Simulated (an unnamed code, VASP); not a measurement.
## SnGeH2 in VASP and in the unnamed code

The input POSCAR:

```
SnGeH2
1.0
    4.3404104443      0.0000000000      0.0000000000
   -2.1702052222      3.7589057076      0.0000000000
    0.0000000000      0.0000000000     31.8662666640
Ge Sn H
1 1 2
Direct
    0.3333333333      0.6666666667      0.3260288939
    0.6666666667      0.3333333333      0.3015786133
    0.3333333333      0.6666666667      0.3742424401
    0.6666666667      0.3333333333      0.2475747317
```

INCAR.step1

```
SYSTEM = SnGeH2
ALGO = Normal
DIPOL = 0.5 0.5 0.312
EDIFF = 1E-5
ENCUT = 410
GGA = PE
GGA_COMPAT = .False.
IDIPOL = 3
ISIF = 2
ISMEAR = 0
LASPH = .True.
LDIPOL = .True.
LREAL = .False.
LWAVE = .True.
NBANDS = 23
NELM = 120
NELMDL = -8
PREC = Accurate
SIGMA = 0.01
```

File INCAR.step2:

```
SYSTEM = SnGeH2
ALGO = Normal
DIPOL = 0.5 0.5 0.312
EDIFF = 1E-6
ENCUT = 410
GGA = PE
GGA_COMPAT = .False.
HFSCREEN = 0.2079
IDIPOL = 3
ISIF = 2
ISMEAR = 0
ISTART = 1
LASPH = .True.
LCHARG = .True.
LDIPOL = .True.
LELF = .True.
LHFCALC = .True.
LREAL = .False.
LVACPOTAV = .True.
LVHAR = .True.
LWAVE = .False.
NBANDS = 23
NELM = 120
PREC = Accurate
PRECFOCK = Normal
SIGMA = 0.01
```

Contents of KPOINTS:

```
k-points
0
Gamma
  6 6 1
  0 0 0
```

Input for the unnamed code:

```yaml
crystal:
  lattice:
    - [4.3404104443, 0.0, 0.0]
    - [-2.1702052222, 3.7589057076, 0.0]
    - [0.0, 0.0, 31.866266664]
  atoms:
    - { symbol: Ge, position: [0.3333333333, 0.6666666667, 0.3260288939] }
    - { symbol: Sn, position: [0.6666666667, 0.3333333333, 0.3015786133] }
    - { symbol: H, position: [0.3333333333, 0.6666666667, 0.3742424401] }
    - { symbol: H, position: [0.6666666667, 0.3333333333, 0.2475747317] }
  periodic: [true, true, false]
kpoints:
  mp_grid: { grid: [6, 6, 1] }
  band_path:
    path: [[0.0, 0.0, 0.0], [0.5, 0.0, 0.0], [0.3333333333, 0.3333333333, 0.0]]
    npoints: 1
hamiltonian:
  xc: hse06
scf:
  occupations: { method: fixed }
  n_extra_bands: 5
output:
  forces: true
  stress: true
  eigenvalues: true
  write_density: true
  write_potential: true
  elf: true
  volumetric_format: npy
```

Alike in both runs: task single point; functional HSE06; k mesh 6 × 6 × 1; no spin polarisation.

|  | VASP | unnamed code |
| --- | --- | --- |
| version | VASP 6.6.1 | unnamed code |
| potentials or method | VASP PAW PBE potentials, release 64 (Ge_d, Sn_d, H) | plane waves, PAW |
| plane-wave cutoff (eV) | 410 | 420 |
| occupations | gaussian, width 0.01 eV | fixed |
| valence electrons in the cell | 30 | 30 |

```tsv
	VASP	unnamed code	unnamed code less VASP
gap on the k mesh at the Fermi level (eV)	1.43	1.42	-0.003
rms of the force components (eV/Å)	0.023	0.026	+0.0035
```

Atom by atom the forces differ by 0.014 eV/Å (rms over components). The unnamed code's warnings: stress exchange threshold loose, stress scf threshold loose, xc potential rough in thin density.

How long it took:

|  | VASP | unnamed code |
| --- | --- | --- |
| wall time | not given | 160 s |
| run on | 1 core | 4 threads |
| processor | Intel Xeon 8259CL | Arm Neoverse V2 |
| launch command | `mpirun -np 1 vasp_std > vasp.out` | `dft run input.yaml --threads 4 --pin off --max-ram 5529MiB --backend cpu --events-out ev --progress --plain --runs-dir out` |

Each time is that of a single run on a host shared with other jobs, which can slow it. A time includes anything else that the run computed. The unnamed code was a development build.
